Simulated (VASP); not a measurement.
Set up this calculation in VASP 6.6.1, as the native input.

| Item | Value |
| --- | --- |
| Task | single point |
| Functional | PBEsol |
| Potentials or basis | VASP PAW PBE potentials, release 64 (Mg, Se) |
| Cutoff | 600 eV |
| k mesh | 6 × 6 × 6 |
| Occupations | gaussian, width 0.01 eV |
| Spin | no spin polarisation |
| Dipole correction | no |
| Further INCAR settings | ALGO = Normal; EDIFF = 1e-06; NBANDS = 11 |

The structure of MgSe (sol) lies in POSCAR:

```
MgSe
1.0
    0.0000000000      2.9685313219      2.9685313219
    2.9685313219      0.0000000000      2.9685313219
    2.9685313219      2.9685313219      0.0000000000
Mg Se
1 1
Direct
    0.0000000000      0.0000000000      0.0000000000
    0.2500000000      0.2500000000      0.2500000000
```

One way to write it, as run:

INCAR

```
SYSTEM = MgSe
PREC = Accurate ; ENCUT = 600
EDIFF = 1E-6 ; ISMEAR = 0
SIGMA = 0.01 ; LREAL = .False.
LASPH = .True. ; NELM = 120
ALGO = Normal ; ISIF = 2
LWAVE = .False. ; LCHARG = .True.
GGA = PS ; LELF = .True.
LVHAR = .True. ; NBANDS = 11
GGA_COMPAT = .False.
```

KPOINTS

```
Automatic mesh
0
Gamma
  6 6 6
  0 0 0
```

Potentials or basis: VASP PAW PBE potentials, release 64 (Mg, Se).

Run with:

```sh
$ cat potpaw_PBE.64/Mg/POTCAR potpaw_PBE.64/Se/POTCAR > POTCAR
$ mpirun -np 1 vasp_std > vasp.out
```

It gave:

| Quantity | Value |
| --- | --- |
| Pressure | 0.0 GPa |
| Band gap on the k mesh | 2.52 eV, direct |

Caveat: the PAW data sets were made with another functional, which shifts forces and pressure a little.

It took 22 s on 1 thread of Intel Xeon 8259CL, with other jobs on the host, peak memory 0.21 GiB.
